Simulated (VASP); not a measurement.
Set up this calculation in VASP 6.6.1, as the native input.

```yaml
Task: single point
Functional: PBE
Potentials_or_basis: VASP PAW PBE potentials, release 64 (Be)
Cutoff: 600 eV
k_mesh: 13 × 13 × 13
Occupations: methfessel-paxton, width 0.15 eV
Spin: no spin polarisation
Dipole_correction: no
Further_INCAR_settings: ALGO = Normal; EDIFF = 1e-06; NBANDS = 9
```

The structure of Be lies in POSCAR:

```
Be
1.0
    0.0000000000      2.4484684234      2.4484684234
    2.4484684234      0.0000000000      2.4484684234
    2.4484684234      2.4484684234      0.0000000000
Be
2
Direct
    0.0000000000      0.0000000000      0.0000000000
    0.2500000000      0.2500000000      0.2500000000
```

This isn't the form of Be at room conditions, which is hcp.

The input as run:

INCAR

```
SYSTEM = Be
PREC = Accurate ; ENCUT = 600
EDIFF = 1E-6 ; ISMEAR = 1
SIGMA = 0.15 ; LREAL = .False.
LASPH = .True. ; NELM = 120
ALGO = Normal ; ISIF = 2
LWAVE = .False. ; LCHARG = .False.
GGA = PE ; NBANDS = 9
GGA_COMPAT = .False.
```

KPOINTS

```
Automatic mesh
0
Gamma
  13 13 13
  0 0 0
```

Potentials or basis: VASP PAW PBE potentials, release 64 (Be).

Run with:

```bash
$ cat potpaw_PBE.64/Be/POTCAR > POTCAR
$ mpirun -np 1 vasp_std > vasp.out
```

Results of the run:

```
Pressure               : 0.0 GPa
Band gap on the k mesh : zero (bands 2 and 3 overlap by 6.10 eV)
```

Run time: 20 s on 1 thread of Intel(R) Xeon(R) Platinum 8259CL CPU @ 2.50GHz (Skylake/Cascade Lake) (shared host), peak memory 0.15 GiB.
